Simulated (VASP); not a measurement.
# Sn (P6_3/mmc) in VASP: a series of runs

The runs below take Sn through single point, with RPBE.

Everything below comes from runs of VASP 6.6.1. Logs are shortened: lines on timing, memory, paths and dates and some standing lists are left out, and cuts for length are marked.

### Step 1. The cell of the first run

The structure is hexagonal, space group P6_3/mmc (No. 194). Conventional cell: a = 3.281 Å, b = 3.281 Å, c = 10.831 Å, α = 90.00°, β = 90.00°, γ = 120.00°. Sn (site symmetry -3m) has 12 Sn at 3.28 to 3.30 Å within 4.3 Å. Within 4.3 Å of Sn (site symmetry -6m2) lie 12 Sn at 3.28 to 3.30 Å.

This isn't the form of Sn at room conditions, which is tetragonal (white tin).

### Step 2. Single point, RPBE (25.25 Å³/atom)

Contents of INCAR:

```
PREC = Accurate
ENCUT = 520
EDIFF = 1E-6
ISMEAR = -1
SIGMA = 0.1
LREAL = False
LASPH = True
NELM = 60
ALGO = Normal
ISIF = 2
LWAVE = False
LCHARG = True
GGA = RP
LELF = True
LVHAR = True
NBANDS = 36
```

Contents of KPOINTS:

```
Automatic mesh
0
Gamma
  12 12 4
```

Contents of POSCAR:

```
Sn
1.0
    3.2813484278      0.0000000000      0.0000000000
   -1.6406742139      2.8417310972      0.0000000000
    0.0000000000      0.0000000000     10.8312182392
Sn
4
Direct
    0.0000000000      0.0000000000      1.0000000000
    0.0000000000      0.0000000000      0.5000000000
    0.3333333333      0.6666666667      0.2500000000
    0.6666666667      0.3333333333      0.7500000000
```

Potentials or basis: VASP PAW PBE potentials, release 64 (Sn_d).

On the command line:

```console
> cat potpaw_PBE.64/Sn_d/POTCAR > POTCAR
> mpirun -np 1 vasp_std > vasp.out
```

OUTCAR:

```text
PREC = Accurate
   ENCUT = 520
   EDIFF = 1E-6
   ISMEAR = -1
   LREAL = False
   LASPH = True
   NELM = 60
   ISIF = 2
   GGA = RP

 ion  position               nearest neighbor table
   1  0.000  0.000  0.000-   3 3.30   4 3.30   4 3.30   3 3.30   4 3.30   3 3.30
   2  0.000  0.000  0.500-   3 3.30   4 3.30   4 3.30   3 3.30   4 3.30   3 3.30
   3  0.333  0.667  0.250-   1 3.30   2 3.30   1 3.30   2 3.30   1 3.30   2 3.30
   4  0.667  0.333  0.750-   1 3.30   2 3.30   1 3.30   2 3.30   1 3.30   2 3.30

  LATTYP: Found a hexagonal cell.
 ALAT       =     3.2813484278
 C/A-ratio  =     3.3008436859

  Lattice vectors:

 A1 = (   3.2813484278,   0.0000000000,   0.0000000000)
 A2 = (  -1.6406742139,   2.8417310972,   0.0000000000)
 A3 = (   0.0000000000,   0.0000000000,  10.8312182392)

Analysis of symmetry for initial positions (statically):
=====================================================================
 Subroutine PRICEL returns:
 Original cell was already a primitive cell.

 Routine SETGRP: Setting up the symmetry group for a
 hexagonal supercell.

 Subroutine GETGRP returns: Found 24 space group operations
 (whereof 12 operations were pure point group operations)
 out of a pool of 24 trial point group operations.

The static configuration has the point symmetry D_3d.
 The point group associated with its full space group is D_6h.

Analysis of symmetry for dynamics (positions and initial velocities):
=====================================================================
 Subroutine PRICEL returns:
 Original cell was already a primitive cell.

 Routine SETGRP: Setting up the symmetry group for a
 hexagonal supercell.

 Subroutine GETGRP returns: Found 24 space group operations
 (whereof 12 operations were pure point group operations)
 out of a pool of 24 trial point group operations.

The dynamic configuration has the point symmetry D_3d.
 The point group associated with its full space group is D_6h.

 Subroutine INISYM returns: Found 24 space group operations
 (whereof 12 operations are pure point group operations),
 and found     1 'primitive' translations

----------------------------------------------------------------------------------------

                                     Primitive cell

  volume of cell :     100.9980

  direct lattice vectors                    reciprocal lattice vectors
     3.281348428  0.000000000  0.000000000     0.304752763  0.175949090  0.000000000
    -1.640674214  2.841731097  0.000000000     0.000000000  0.351898180  0.000000000
     0.000000000  0.000000000 10.831218239     0.000000000  0.000000000  0.092325718

  length of vectors
     3.281348428  3.281348428 10.831218239     0.351898180  0.351898180  0.092325718

  position of ions in fractional coordinates (direct lattice)
     0.000000000  0.000000000  0.000000000
     0.000000000  0.000000000  0.500000000
     0.333333333  0.666666667  0.250000000
     0.666666667  0.333333333  0.750000000

  ion indices of the primitive-cell ions
   primitive index   ion index
                 1           1
                 2           2
                 3           3
                 4           4

----------------------------------------------------------------------------------------

 KPOINTS: Automatic mesh

Automatic generation of k-mesh.
 Grid dimensions read from file:
 generate k-points for:   12   12    4

 Generating k-lattice:

  Cartesian coordinates                     Fractional coordinates (reciprocal lattice)
     0.025396064  0.014662424  0.000000000     0.083333333 -0.000000000  0.000000000
     0.000000000  0.029324848  0.000000000     0.000000000  0.083333333  0.000000000
     0.000000000  0.000000000  0.023081429     0.000000000  0.000000000  0.250000000

  Length of vectors
     0.029324848  0.029324848  0.023081429

  Shift w.r.t. Gamma in fractional coordinates (k-lattice)
     0.000000000  0.000000000  0.000000000

 Subroutine IBZKPT returns following result:
 ===========================================

 Found     57 irreducible k-points:

 Following reciprocal coordinates:
            Coordinates               Weight
  0.000000  0.000000  0.000000      1.000000
  0.083333 -0.000000  0.000000      6.000000
  0.166667 -0.000000  0.000000      6.000000
  0.250000 -0.000000  0.000000      6.000000
  0.333333 -0.000000  0.000000      6.000000
  0.416667 -0.000000  0.000000      6.000000
[... 16 lines left out ...]
  0.250000 -0.000000  0.250000     12.000000
  0.333333 -0.000000  0.250000     12.000000
 [... further k-points ...]
   k-points           NKPTS =     57   k-points in BZ     NKDIM =     57   number of bands    NBANDS=     36
   number of dos      NEDOS =    301   number of ions     NIONS =      4
   total plane-waves  NPLWV =  48384
   dimension x,y,z NGX =    24 NGY =   24 NGZ =   84
   dimension x,y,z NGXF=    48 NGYF=   48 NGZF=  168
   ions per type =               4
   NGX,Y,Z   is equivalent  to a cutoff of  12.16, 12.16, 12.89 a.u.
   NGXF,Y,Z  is equivalent  to a cutoff of  24.32, 24.32, 25.79 a.u.
 SYSTEM =  unknown system
   PREC   = accura    normal or accurate (medium, high low for compatibility)
   ISTART =      0    job   : 0-new  1-cont  2-samecut
   ICHARG =      2    charge: 1-file 2-atom 10-const
   ISPIN  =      1    spin polarized calculation?
   LNONCOLLINEAR =      F non collinear calculations
   LSORBIT =      F    spin-orbit coupling
   LASPH  =      T    aspherical Exc in radial PAW
   ENCUT  =  520.0 eV  38.22 Ry    6.18 a.u.   6.10  6.10 20.14*2*pi/ulx,y,z
   NELM   =     60;   NELMIN=  2; NELMDL= -5     # of ELM steps
   EDIFF  = 0.1E-05   stopping-criterion for ELM
   LREAL  =      F    real-space projection
   EDIFFG = 0.1E-04   stopping-criterion for IOM
   NSW    =      0    number of steps for IOM
   IBRION =     -1    ionic relax: 0-MD 1-quasi-New 2-CG
   NFREE  =      0    steps in history (QN), initial steepest desc. (CG)
   ISIF   =      2    stress and relaxation
   ISYM   =      2    0-nonsym 1-usesym 2-fastsym
   POTIM  = 0.5000    time-step for ionic-motion
   TEBEG  =    0.0;   TEEND  =   0.0 temperature during run
   PSTRESS=    0.0 pullay stress
   NELECT =      56.0000    total number of electrons
   NUPDOWN=      -1.0000    fix difference up-down
   EMIN   =  10.00;   EMAX   =-10.00  energy-range for DOS
   EFERMI =   0.00;   METHOD = LEGACY
   ISMEAR =    -1;   SIGMA  =   0.10  broadening in eV -4-tet -1-fermi 0-gaus
   EFERMI_NEDOS =   21; number of points for ismear=-14 and -15
   IALGO  =     38    algorithm
   IMIX   =      4    mixing-type and parameters
     AMIX     =   0.40;   BMIX     =  1.00
     AMIX_MAG =   1.60;   BMIX_MAG =  1.00
  volume/ion in A,a.u.               =      25.25       170.39
  Fermi-wavevector in a.u.,A,eV,Ry     =   1.344931  2.541551 24.610749  1.808839
  Thomas-Fermi vector in A             =   2.472885
   LORBIT       =      0    0 simple, 1 ext, 2 COOP (PROOUT), +10 PAW based schemes
   GGA     = RP    functional components
   LHFCALC =     F    Hartree Fock is set to
   AEXX    =    0.0000 exact exchange contribution
   IVDW    =     0    specifies the selected vdW correction
   LEPSILON=     F    determine dielectric tensor
   LRPA    =     F    only Hartree local field effects (RPA)
 non-spin polarized calculation
  energy-cutoff  :      520.00
  volume of cell :      101.00
 maximum number of plane-waves:      2754
   NGX = 13   NGY = 13   NGZ = 41

 number of electron      56.0000007 magnetization

 Free energy of the ion-electron system (eV)
  ---------------------------------------------------
  ext. energy  EPLUGINS =         0.00000000
  ---------------------------------------------------
  free energy    TOTEN  =       -13.40687091 eV

  energy without entropy =      -13.32338408  energy(sigma->0) =      -13.36512749

 E-fermi :   9.1600     XC(G=0): -10.6388

 val. band max:        9.1532366071   @ k =   0.4167   0.1667   0.2500
 cond. band min:       9.2311952121   @ k =   0.2500   0.2500   0.5000
 fundamental gap:      0.0779586050
 Fermi energy:         9.1599624444

 k-point     1 :       0.0000    0.0000    0.0000
  band No.  band energies     occupation
      1     -12.5177      2.00000
      2     -12.5155      2.00000
      3     -12.5028      2.00000
      4     -12.5028      2.00000
      5     -12.4951      2.00000
      6     -12.4943      2.00000
[... 28 lines left out ...]
     35      17.5166      0.00000
     36      17.5166      0.00000

 k-point     2 :       0.0833   -0.0000    0.0000
  band No.  band energies     occupation
      1     -12.5183      2.00000
      2     -12.5130      2.00000
      3     -12.5038      2.00000
      4     -12.4985      2.00000
      5     -12.4984      2.00000
      6     -12.4914      2.00000
[... 28 lines left out ...]
     35      17.2750      0.00000
     36      17.7480      0.00000

 k-point     3 :       0.1667   -0.0000    0.0000
  band No.  band energies     occupation
      1     -12.5351      2.00000
      2     -12.5217      2.00000
      3     -12.5106      2.00000
      4     -12.4966      2.00000
      5     -12.4812      2.00000
      6     -12.4812      2.00000
[... 28 lines left out ...]
     35      16.5357      0.00000
     36      17.0751      0.00000

 k-point     4 :       0.2500   -0.0000    0.0000
  band No.  band energies     occupation
      1     -12.5597      2.00000
      2     -12.5354      2.00000
      3     -12.5274      2.00000
      4     -12.4945      2.00000
      5     -12.4904      2.00000
      6     -12.4798      2.00000
[... 28 lines left out ...]
     35      15.0758      0.00000
     36      16.0955      0.00000

 k-point     5 :       0.3333   -0.0000    0.0000
  band No.  band energies     occupation
      1     -12.5831      2.00000
      2     -12.5480      2.00000
      3     -12.5455      2.00000
      4     -12.5109      2.00000
      5     -12.5022      2.00000
      6     -12.4890      2.00000
[... 655 lines left out ...]
 k-point    22 :       0.1667   -0.0000    0.2500
  band No.  band energies     occupation
      1     -12.5344      2.00000
      2     -12.5261      2.00000
      3     -12.5067      2.00000
      4     -12.4927      2.00000
      5     -12.4884      2.00000
      6     -12.4741      2.00000
[... 28 lines left out ...]
     35      16.1627      0.00000
     36      17.1122      0.00000

 k-point    23 :       0.2500   -0.0000    0.2500
  band No.  band energies     occupation
      1     -12.5581      2.00000
      2     -12.5441      2.00000
      3     -12.5178      2.00000
      4     -12.4958      2.00000
      5     -12.4839      2.00000
      6     -12.4799      2.00000
[... 28 lines left out ...]
     35      15.2708      0.00000
     36      16.2277      0.00000

 k-point    24 :       0.3333   -0.0000    0.2500
  band No.  band energies     occupation
      1     -12.5806      2.00000
      2     -12.5613      2.00000
      3     -12.5305      2.00000
      4     -12.5076      2.00000
      5     -12.5014      2.00000
      6     -12.4887      2.00000
[... 28 lines left out ...]
     35      14.2209      0.00000
     36      15.5627      0.00000

 [... further k-points ...]

------------------------ aborting loop because EDIFF is reached ----------------------------------------

  FORCE on cell =-STRESS in cart. coord.  units (eV):
  Direction    XX          YY          ZZ          XY          YZ          ZX
  --------------------------------------------------------------------------------------
  -------------------------------------------------------------------------------------
  Total        4.8230689      4.8230689      4.5603841      0.0000000      0.0000000      0.0000000
  in kB       76.5105662     76.5105662     72.3434752      0.0000000      0.0000000      0.0000000
  external PRESSURE =      75.1215359 kB  Pullay stress =       0.0000000 kB

 VOLUME and BASIS-vectors are now :
 -----------------------------------------------------------------------------
  energy-cutoff  :      520.00
  volume of cell :      101.00
      direct lattice vectors                 reciprocal lattice vectors
     3.281348428  0.000000000  0.000000000     0.304752763  0.175949090  0.000000000
    -1.640674214  2.841731097  0.000000000     0.000000000  0.351898180  0.000000000
     0.000000000  0.000000000 10.831218239     0.000000000  0.000000000  0.092325718

 POSITION                                       TOTAL-FORCE (eV/Angst)
 -----------------------------------------------------------------------------------
      0.00000      0.00000      0.00000         0.000000      0.000000      0.000000
      0.00000      0.00000      5.41561         0.000000      0.000000      0.000000
     -0.00000      1.89449      2.70780        -0.000000      0.000000     -0.000000
      1.64067      0.94724      8.12341         0.000000     -0.000000      0.000000
 -----------------------------------------------------------------------------------
    total drift:                               -0.000000      0.000000      0.000000

  FREE ENERGIE OF THE ION-ELECTRON SYSTEM (eV)
  ---------------------------------------------------
  free  energy   TOTEN  =       -13.4068709112 eV

  energy  without entropy=      -13.3233840753  energy(sigma->0) =      -13.36512749
```

It took 1.7 min on 1 thread of AMD EPYC 9R45 (Zen 5), shared host; peak memory 0.26 GiB.

Results:

```yaml
Free_energy: -13.4069 eV
Pressure: 7.5 GPa
Band_gap_on_the_k_mesh: zero (bands 28 and 29 overlap by 9.19 eV)
```

Levels at points of the mesh, in eV from the Fermi level:
| k point | band 25 | band 26 | band 27 | band 28 | band 29 | band 30 | band 31 | band 32 |
| --- | --- | --- | --- | --- | --- | --- | --- | --- |
| (0.00, 0.00, 0.00) | -5.06 | 0.95 | 0.95 | 6.39 | 6.39 | 7.19 | 7.19 | 7.34 |
| (0.50, 0.00, 0.00) | -4.78 | -4.48 | -2.07 | -1.77 | -0.44 | 0.47 | 2.28 | 3.72 |
| (0.00, 0.00, 0.50) | -2.72 | -2.72 | 5.13 | 5.13 | 6.63 | 6.63 | 6.63 | 6.63 |
| (0.50, 0.00, 0.50) | -3.67 | -3.67 | -3.19 | -3.19 | 1.44 | 1.44 | 2.66 | 2.66 |

Caveat: the cell stands under pressure; the PAW data sets were made with another functional, which shifts forces and pressure a little; spin-orbit coupling is left out, which moves the levels of the heavy elements.

### Step 3. Single point, RPBE (26.40 Å³/atom)

This run uses another cell than the first one, of 26.40 Å³/atom.

Contents of INCAR:

```
SYSTEM = Sn
PREC = Accurate
ENCUT = 520
EDIFF = 1E-6
ISMEAR = -1
SIGMA = 0.1
LREAL = .FALSE.
LASPH = .TRUE.
NELM = 60
ALGO = Normal
ISIF = 2
LWAVE = .FALSE.
LCHARG = .FALSE.
GGA = RP
NBANDS = 36
```

Contents of KPOINTS:

```
Automatic mesh
0
G
  12 12 4
  0 0 0
```

Contents of POSCAR:

```
Sn
1.0
    3.3303309990      0.0000000000      0.0000000000
   -1.6651654995      2.8841512481      0.0000000000
    0.0000000000      0.0000000000     10.9929020500
Sn
4
Direct
    0.0000000000      0.0000000000      1.0000000000
    0.0000000000      0.0000000000      0.5000000000
    0.3333333333      0.6666666667      0.2500000000
    0.6666666667      0.3333333333      0.7500000000
```

Potentials or basis: VASP PAW PBE potentials, release 64 (Sn_d).

On the command line:

```console
> cat potpaw_PBE.64/Sn_d/POTCAR > POTCAR
> mpirun -np 1 vasp_std > vasp.out
```

Run time: 1.9 min. Hardware: 1 thread of AMD EPYC 9R45 (Zen 5), shared host; peak memory 0.29 GiB.

The run converged. Its results:

| Property | Result |
| --- | --- |
| Free energy | -13.5790 eV |
| Pressure | 4.5 GPa |
| Band gap on the k mesh | zero (bands 28 and 29 overlap by 8.76 eV) |

Stress tensor (GPa, compression positive):
```
4.63 0.00 0.00
0.00 4.63 0.00
0.00 0.00 4.34
```

Levels at points of the mesh, in eV from the Fermi level:
| k point | band 24 | band 25 | band 26 | band 27 | band 28 | band 29 | band 30 | band 31 | band 32 | band 33 |
| --- | --- | --- | --- | --- | --- | --- | --- | --- | --- | --- |
| (0.00, 0.00, 0.00) | -6.90 | -4.80 | 0.90 | 0.91 | 6.12 | 6.12 | 6.88 | 6.88 | 7.02 | 7.02 |
| (0.50, 0.00, 0.00) | -5.32 | -4.55 | -4.26 | -2.08 | -1.73 | -0.37 | 0.49 | 2.23 | 3.60 | 3.61 |
| (0.00, 0.00, 0.50) | -8.42 | -2.63 | -2.63 | 4.93 | 4.93 | 6.35 | 6.35 | 6.35 | 6.35 | 7.65 |
| (0.50, 0.00, 0.50) | -5.86 | -3.56 | -3.56 | -3.06 | -3.06 | 1.39 | 1.39 | 2.59 | 2.59 | 2.83 |

Caveat: the cell stands under pressure; the PAW data sets were made with another functional, which shifts forces and pressure a little; spin-orbit coupling is left out, which moves the levels of the heavy elements.

### Step 4. Single point, RPBE (27.54 Å³/atom)

This run uses another cell than the first one, of 27.54 Å³/atom.

Contents of INCAR:

```
PREC = Accurate ; ENCUT = 520
EDIFF = 1E-7 ; ISMEAR = -1
SIGMA = 0.1 ; LREAL = False
LASPH = True ; NELM = 80
ALGO = Normal ; ISIF = 2
LWAVE = False ; LCHARG = True
GGA = RP ; LELF = True
LVHAR = True ; NBANDS = 36
```

Contents of KPOINTS:

```
regular mesh
0
Gamma
  12 12 4
```

Contents of POSCAR:

```
Sn
1.0
    3.3779135848      0.0000000000      0.0000000000
   -1.6889567924      2.9253589762      0.0000000000
    0.0000000000      0.0000000000     11.1499647278
Sn
4
Direct
    0.0000000000      0.0000000000      1.0000000000
    0.0000000000      0.0000000000      0.5000000000
    0.3333333333      0.6666666667      0.2500000000
    0.6666666667      0.3333333333      0.7500000000
```

On the command line:

```console
> cat potpaw_PBE.64/Sn_d/POTCAR > POTCAR
> mpirun -np 1 vasp_std > vasp.out
```

Run time: 2.6 min. Hardware: 1 thread of AMD EPYC 9R45 (Zen 5), shared host; peak memory 0.31 GiB.

Results (log left out):

```yaml
Free_energy: -13.6732 eV
Pressure: 2.1 GPa
Band_gap_on_the_k_mesh: zero (bands 28 and 29 overlap by 8.37 eV)
```

Stress tensor (GPa, compression positive):
```
2.14 0.00 0.00
0.00 2.14 0.00
0.00 0.00 1.94
```

Levels at points of the mesh, in eV from the Fermi level:
| k point | band 26 | band 27 | band 28 | band 29 | band 30 | band 31 |
| --- | --- | --- | --- | --- | --- | --- |
| (0.00, 0.00, 0.00) | 0.85 | 0.86 | 5.86 | 5.86 | 6.59 | 6.59 |
| (0.50, 0.00, 0.00) | -4.05 | -2.07 | -1.70 | -0.31 | 0.52 | 2.17 |
| (0.00, 0.00, 0.50) | -2.54 | 4.73 | 4.73 | 6.08 | 6.08 | 6.08 |
| (0.50, 0.00, 0.50) | -3.47 | -2.94 | -2.94 | 1.34 | 1.34 | 2.52 |

Caveat: the PAW data sets were made with another functional, which shifts forces and pressure a little; spin-orbit coupling is left out, which moves the levels of the heavy elements.

(Continued in part 2 of 2.)

The gap in the log of VASP goes by the Fermi energy; the results here count the filled bands.